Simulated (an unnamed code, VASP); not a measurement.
## ZnSe: VASP beside the unnamed code

```
Zn Se
1.0
     4.06540    0.00000    0.00000
    -2.03270    3.52074    0.00000
     0.00000    0.00000   18.01250
Zn Se
2 2
Direct
  0.33333 0.66667 0.26405
  0.33333 0.66667 0.49313
  0.66667 0.33333 0.24983
  0.66667 0.33333 0.47890
```

Alike in both runs: task single point; functional PBE; dispersion D3(BJ); k mesh 9 × 9 × 1; occupations gaussian, width 0.05 eV; no spin polarisation.

```csv
,VASP,unnamed code
version,VASP 6.6.1,unnamed code
potentials or method,"VASP PAW PBE potentials, release 64 (Zn, Se), cutoff 400 eV","scalar-relativistic, plane waves, PAW"
valence electrons in the cell,36,56
```

The unnamed code gave:

```
gap on the k mesh at the Fermi level (eV) : 1.19
least direct gap on the mesh (eV)         : 1.29
rms of the force components (eV/Å)        : 0.016
```

Problem. Estimate VASP's values.

Solution. gap on the k mesh at the Fermi level (eV): 1.19; least direct gap on the mesh (eV): 1.29; rms of the force components (eV/Å): 0.018.

VASP's potentials hold 36 valence electrons a cell and the unnamed code's 56, so a difference there can come from the potentials and not from the codes.

Run times:

|  | VASP | unnamed code |
| --- | --- | --- |
| wall time | not given | 6.5 s |
| run on | 1 core | 1 thread |
| processor | Intel Xeon 6975P-C (Granite Rapids) | Intel Xeon 6975P-C (Granite Rapids) |
| launch command | `mpirun -np 1 vasp_std > vasp.out` | `dft run input.yaml --threads 1 --pin off --max-ram 3072MiB --backend cpu --events-out ev --progress --plain --runs-dir out` |

Each time is that of a single run on a host shared with other jobs, which can slow it. A run may also have computed things that aren't shown. The unnamed code was a development build.
